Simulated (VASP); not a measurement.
Wanted: the native input for a VASP 6.6.1 run.

| Property | Result |
| --- | --- |
| Task | single point |
| Functional | PBEsol |
| Potentials or basis | VASP PAW PBE potentials, release 64 (Ti_sv, Co) |
| Cutoff | 550 eV |
| k mesh | 6 × 6 × 6 |
| Occupations | gaussian, width 0.1 eV |
| Spin | collinear spin, ferrimagnetic start |
| Starting moments | [-0.31, -0.31, 0.82, 0.82, 0.82, 0.82] μB |
| Dipole correction | no |
| Second try | not_converged |
| Further INCAR settings | ALGO = All; EDIFF = 1e-06; NBANDS = 43 |

The structure of TiCo2 lies in POSCAR:

```
TiCo2
1.0
    0.0000000000      3.3520000000      3.3520000000
    3.3520000000      0.0000000000      3.3520000000
    3.3520000000      3.3520000000      0.0000000000
Ti Co
2 4
Direct
    0.5000000000      0.5000000000      0.5000000000
    0.7500000000      0.7500000000      0.7500000000
    0.1250000000      0.1250000000      0.1250000000
    0.6250000000      0.1250000000      0.1250000000
    0.1250000000      0.1250000000      0.6250000000
    0.1250000000      0.6250000000      0.1250000000
```

These files were run (other wordings do the same):

INCAR

```
ALGO = All
EDIFF = 1E-6
ENCUT = 550
GGA = PS
GGA_COMPAT = False
ISEARCH = 1
ISIF = 2
ISMEAR = 0
ISPIN = 2
KPAR = 4
LASPH = True
LCHARG = True
LMAXMIX = 4
LORBIT = 11
LREAL = False
LVHAR = True
LWAVE = False
MAGMOM = -0.31 -0.31 0.82 0.82 0.82 0.82
NBANDS = 43
NELM = 300
PREC = Accurate
SIGMA = 0.1
```

KPOINTS

```
k-points
0
Gamma
  6 6 6
```

Potentials or basis: VASP PAW PBE potentials, release 64 (Ti_sv, Co).

Run with:

```bash
$ cat potpaw_PBE.64/Ti_sv/POTCAR potpaw_PBE.64/Co/POTCAR > POTCAR
$ mpirun -np 4 vasp_std > vasp.out
```

It gave:

- Pressure: -12.1 GPa
- Net moment: 2.15 μB per cell
- Site moments: Ti -0.29; Co +0.73 μB
- Valence electrons inside the program's atomic spheres: Ti 10.18; Co 8.38

Caveat: the cell stands under tension; the PAW data sets were made with another functional, which shifts forces and pressure a little.

Wall time 96 s on 4 MPI ranks on Intel(R) Xeon(R) Platinum 8488C (Sapphire Rapids), on a shared host, peak memory 0.36 GiB a rank.
